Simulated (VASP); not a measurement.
Rb2PCl4, 7 atoms in the cell. The typed cell holds 7 atoms: a = 5.142 Å, b = 5.142 Å, c = 8.682 Å, α = 72.78°, β = 72.78°, γ = 90.00°. 

```yaml
Program: VASP 6.6.1
Task: single point
Functional: PBE
Potentials_or_basis: VASP PAW PBE potentials, release 64 (Rb_sv, P, Cl)
Cutoff: 400 eV
k_mesh: 3 × 3 × 2
Occupations: fermi-dirac, width 0.1 eV
Spin: no spin polarisation
Dipole_correction: no
Further_INCAR_settings: ALGO = Normal; EDIFF = 1e-06; NBANDS = 34
```

Potentials or basis: VASP PAW PBE potentials, release 64 (Rb_sv, P, Cl).

Run with:

```console
$ cat potpaw_PBE.64/Rb_sv/POTCAR potpaw_PBE.64/P/POTCAR potpaw_PBE.64/Cl/POTCAR > POTCAR
$ mpirun -np 1 vasp_std > vasp.out
```

Hardware: 1 thread of Intel Xeon 8481C, with other jobs on the host.

**Question.** Estimate the wall time of this run.

**Answer.** Run time: 80 s on 1 thread of Intel Xeon 8481C, on a shared host, peak memory 0.27 GiB. Counts: scf iterations 20, k points 10.
